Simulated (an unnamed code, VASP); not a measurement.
**Zr3F2 in VASP and in the unnamed code**

The input INCAR:

```
PREC = Accurate
ENCUT = 600
EDIFF = 1E-7
ISMEAR = 0
SIGMA = 0.1
LREAL = False
LASPH = True
NELM = 100
ALGO = Normal
ISIF = 3
LWAVE = False
LCHARG = False
GGA = PE
IBRION = 2
NSW = 90
EDIFFG = -0.04
```

Contents of KPOINTS:

```
regular mesh
0
Gamma
  6 6 4
```

POSCAR

```
Zr3F2
1.0
    4.8073194500      0.0000000000      0.0000000000
   -2.4036597300      4.1632607700      0.0000000000
    0.0000000000      0.0000000000      4.0677291500
Zr F
3 2
Direct
    0.5000000000      0.0000000000      0.0000000000
    0.0000000000      0.5000000000      0.0000000000
    0.5000000000      0.5000000000      0.0000000000
    0.0000000000      0.0000000000      0.5000000000
    0.0000000000      0.0000000000      0.0000000000
```

Input for the unnamed code:

```yaml
crystal:
  lattice:
    - [4.80731945, 0.0, 0.0]
    - [-2.40365973, 4.16326077, 0.0]
    - [0.0, 0.0, 4.06772915]
  atoms:
    - { symbol: Zr, position: [0.5, 0.0, 0.0] }
    - { symbol: Zr, position: [0.0, 0.5, 0.0] }
    - { symbol: Zr, position: [0.5, 0.5, 0.0] }
    - { symbol: F, position: [0.0, 0.0, 0.5] }
    - { symbol: F, position: [0.0, 0.0, 0.0] }
basis:
  ecutwfc: 420
kpoints:
  mp_grid: { grid: [6, 6, 4] }
hamiltonian:
  xc: pbe
scf:
  occupations: { method: gaussian, width: 0.1 }
  lower_state_search: "off"
output:
  forces: true
  stress: true
  eigenvalues: true
relax:
  adjacent_minimum: "off"
  f_tol: 0.04
  max_steps: 70
  cell: { stress_tol: 0.4 }
```

Alike in both runs: task relaxation of cell and atoms; functional PBE; k mesh 6 × 6 × 4; occupations gaussian, width 0.1 eV; no spin polarisation.

|  | VASP | unnamed code |
| --- | --- | --- |
| version | VASP 6.6.1 | unnamed code |
| potentials or method | VASP PAW PBE potentials, release 64 (Zr_sv, F), cutoff 600 eV | scalar-relativistic, plane waves, PAW |
| valence electrons in the cell | 50 | 50 |

VASP gave:

```
gap on the k mesh at the Fermi level, each at its own relaxed structure (eV) : none
relaxed volume (Å³/atom)                                                     : 22.22
relaxed cell length with the largest relative difference (Å)                 : 4.330
```

Q: Which values does the unnamed code return?

A: gap on the k mesh at the Fermi level, each at its own relaxed structure (eV): none; relaxed volume (Å³/atom): 22.29; relaxed cell length with the largest relative difference (Å): 4.337.

A gap of «none» marks a metal or a gap that the smearing closes.

The k mesh is coarse, so the values compare programs but aren't converged. Noted on VASP's run: the volume moved by over 15 %.

How long it took:

- unnamed code: 41 s of wall time on 1 thread of an Arm Neoverse V1, started by `dft run input.yaml --threads 1 --pin off --max-ram 2560MiB --backend cpu --events-out ev --progress --plain --runs-dir out`.

Each time is that of a single run on a host shared with other jobs, which can slow it. The unnamed code's time covers its whole relaxation, of 9 steps. The unnamed code was a development build. These times show the scale of the cost.
